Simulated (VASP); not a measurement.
# AlSi12N16 (a cell with a defect): single point with LDA

The system is AlSi12N16 (a cell with a defect).

```xyz
29
Lattice="7.6634 0.0000 0.0000 -3.8317 6.6367 0.0000 0.0000 0.0000 5.8523" Properties=species:S:1:pos:R:3 pbc="T T T"
Si   -1.3517    5.4908    2.1852
Si    2.2225    1.5543    0.7366
Si    4.0589    3.9299    0.7354
Si   -0.2435    2.7317    2.1786
Si    1.5860    5.0569    2.1796
Si    5.2062    1.1489    0.7319
Si   -1.3773    5.4923    5.1259
Si    2.2375    1.5804    3.6761
Si    4.0698    3.9102    3.6779
Si   -0.2318    2.7105    5.1218
Si    1.6038    5.0862    5.1208
Si    5.1726    1.1519    3.6737
N    -0.0056    4.4295    2.1662
N     3.8307    2.2066    0.7513
N     4.8985    4.4101    2.2076
N    -1.4395    6.4516    0.7386
N     2.4637    4.6489    0.7291
N     1.3946    2.0520    2.1998
N    -1.0362    2.1804    0.7303
N     5.2138    0.1769    2.2023
N    -0.0031    4.4330    5.1065
N     3.8288    2.2127    3.6903
N     4.8634    4.4609    5.1262
N    -1.3738    6.4638    3.6570
N     2.4323    4.5926    3.6561
N     1.3630    1.9915    5.1278
N    -1.0719    2.2280    3.6495
N     5.2684    0.1895    5.1190
Al   -0.0114    0.0023   -2.9111
```

| Property | Result |
| --- | --- |
| Program | VASP 6.6.1 |
| Task | single point |
| Functional | LDA |
| Potentials or basis | VASP PAW LDA potentials, release 64 (Si, N, Al) |
| Cutoff | 520 eV |
| k mesh | 1 × 1 × 1, shifted |
| Occupations | fermi-dirac, width 0.01 eV |
| Spin | no spin polarisation |
| Dipole correction | no |
| Charge | 1 |
| Further INCAR settings | ALGO = Normal; EDIFF = 1e-06; NBANDS = 86; NELECT = 130.0 |

```
Largest force : 0.216 eV/Å
```

Forces on the atoms (eV/Å):
```
Si  -0.007 -0.177  0.039
Si   0.056  0.043 -0.085
Si   0.037 -0.031  0.010
Si  -0.034  0.116  0.010
Si  -0.023 -0.111 -0.016
Si   0.090  0.105 -0.018
Si  -0.092 -0.110  0.017
Si   0.036  0.131  0.020
Si   0.029 -0.125 -0.006
Si  -0.039  0.026 -0.015
Si  -0.049 -0.037  0.082
Si   0.031  0.165 -0.040
N   -0.024 -0.005  0.096
N    0.027  0.047 -0.115
N   -0.024  0.140 -0.043
N    0.073 -0.065 -0.026
N   -0.070 -0.008  0.131
N   -0.106 -0.098  0.133
N   -0.095 -0.044  0.067
N    0.021  0.209  0.006
N   -0.029 -0.046  0.113
N    0.020  0.005 -0.093
N    0.098  0.047 -0.061
N   -0.034 -0.213 -0.014
N    0.107  0.089 -0.130
N    0.067  0.004 -0.134
N    0.020 -0.130  0.037
N   -0.081  0.065  0.032
Al  -0.004  0.006  0.003
```

Levels at points of the mesh, in eV from the Fermi level:
```
           k point  band 62  band 63  band 64  band 65  band 66  band 67  band 68  band 69
(0.25, 0.25, 0.25)    -2.87    -2.73    -2.53    -0.33     1.94     2.71     2.85     2.95
```

It took 7.4 min on 1 thread of Intel Xeon 8259CL, on a shared host, peak memory 0.38 GiB.

Caveat: the cell carries a net charge on a neutralising background, which shifts energy and pressure; the cell is charged against a uniform background, so pressure and absolute levels hang on convention.
